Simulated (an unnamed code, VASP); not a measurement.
**Two plane-wave programs on Al3Sb2P**

```
CELL_PARAMETERS angstrom
4.07830 0.00000 0.00000
0.00000 4.07830 0.00000
0.00000 0.00000 8.59863
ATOMIC_POSITIONS crystal
Al 0.50000 0.00000 0.01602
Al 0.00000 0.50000 0.01602
Al 0.00000 0.00000 0.21556
Sb 0.50000 0.50000 0.37330
Sb 0.00000 0.00000 0.52632
P 0.50000 0.50000 0.85277
```

Change from the starting cell: species swapped into the Zr2P3S type (P4mm, No. 99).

Alike in both runs: functional PBE; k mesh 10 × 10 × 6; occupations gaussian, width 0.1 eV; no spin polarisation.

The unnamed code relaxed the structure, and its values are those at the end. VASP's run is a single point on that final structure, the one shown.

|  | VASP | unnamed code |
| --- | --- | --- |
| version | VASP 6.6.1 | unnamed code |
| potentials or method | VASP PAW PBE potentials, release 64 (Al, Sb, P) | scalar-relativistic, plane waves, PAW |
| plane-wave cutoff (eV) | 520 | 420 |
| valence electrons in the cell | 24 | 44 |

VASP gave:

```
gap on the k mesh at the Fermi level (eV) : none
pressure (GPa)                            : 0.0
rms of the force components (eV/Å)        : 0.010
```

**Question.** What did the unnamed code give for the same quantities?

**Answer.** gap on the k mesh at the Fermi level (eV): none; pressure (GPa): 0.0; rms of the force components (eV/Å): 0.003.

A gap of «none» marks a metal or a gap that the smearing closes. VASP's potentials hold 24 valence electrons a cell and the unnamed code's 44, so a difference there can come from the potentials and not from the codes.

Spin-orbit coupling is off throughout.

Run times:

- unnamed code: 167 s of wall time on 1 thread of an AMD EPYC (Zen 3), started by `dft run input.yaml --threads 1 --pin off --max-ram 2560MiB --backend cpu --events-out ev --progress --plain --runs-dir out`.

Each time is that of a single run on a host shared with other jobs, which can slow it. The unnamed code's time covers its whole relaxation, of 2 steps. The unnamed code was a development build.
